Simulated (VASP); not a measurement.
A run of VASP 6.6.1 is set up as follows.

Contents of INCAR:

```
SYSTEM = TiO2
ALGO     = Normal         ! electronic algorithm
EDIFF    = 1E-7           ! SCF threshold, eV
ENCUT    = 520            ! plane-wave cutoff, eV
GGA      = RE             ! functional
ISIF     = 2              ! what is computed and relaxed
ISMEAR   = -1             ! smearing method
LASPH    = .True.         ! aspherical terms in the spheres
LCHARG   = .False.        ! write CHGCAR
LREAL    = .False.        ! projectors in reciprocal space
LWAVE    = .False.        ! write WAVECAR
NBANDS   = 60             ! bands
NELM     = 80             ! most SCF steps
PREC     = Accurate       ! precision mode
SIGMA    = 0.05           ! smearing width, eV
```

File KPOINTS:

```
k-points
0
Gamma
  6 6 3
  0 0 0
```

File POSCAR:

```
TiO2
1.0
    6.1535771931     -1.8834685000      0.0000000000
    6.1535771931      1.8834685000      0.0000000000
   -1.9283261078      0.0000000000      6.3289668713
Ti O
4 8
Direct
    0.9000710000      0.9000710000      0.2896020000
    0.1952860000      0.1952860000      0.2837620000
    0.0999290000      0.0999290000      0.7103980000
    0.8047140000      0.8047140000      0.7162380000
    0.3619310000      0.3619310000      0.2933970000
    0.2634885000      0.2634885000      0.6525000000
    0.8671885000      0.8671885000      0.9952910000
    0.7365115000      0.7365115000      0.3475000000
    0.9416475000      0.9416475000      0.6300210000
    0.1328115000      0.1328115000      0.0047090000
    0.6380690000      0.6380690000      0.7066030000
    0.0583525000      0.0583525000      0.3699790000
```

Potentials or basis: VASP PAW PBE potentials, release 64 (Ti_sv, O).

Command:

```console
$ cat potpaw_PBE.64/Ti_sv/POTCAR potpaw_PBE.64/O/POTCAR > POTCAR
$ mpirun -np 1 vasp_std > vasp.out
```

What does it give for the band gap on the k mesh?

2.78 eV (least direct gap 2.92 eV).

Estimate the pressure.

2.4 GPa.

Predict the largest force.

0.142 eV/Å.

Forces on the atoms (eV/Å):
```
Ti   0.017  0.000 -0.054
Ti  -0.063  0.000 -0.127
Ti  -0.017  0.000  0.054
Ti   0.063  0.000  0.127
O    0.025  0.000 -0.016
O    0.039  0.000  0.052
O   -0.004  0.000 -0.024
O   -0.039  0.000 -0.052
O    0.010  0.000  0.052
O    0.004  0.000  0.024
O   -0.025  0.000  0.016
O   -0.010  0.000 -0.052
```

Caveat: the PAW data sets were made with another functional, which shifts forces and pressure a little. A k mesh can miss the band edges.

Run time: the revPBE single point behind this (12 atoms in its input) took 8.2 min of wall time on one MPI rank of Intel Xeon Platinum 8259CL (Skylake/Cascade Lake). The host was shared, so the time is rough.
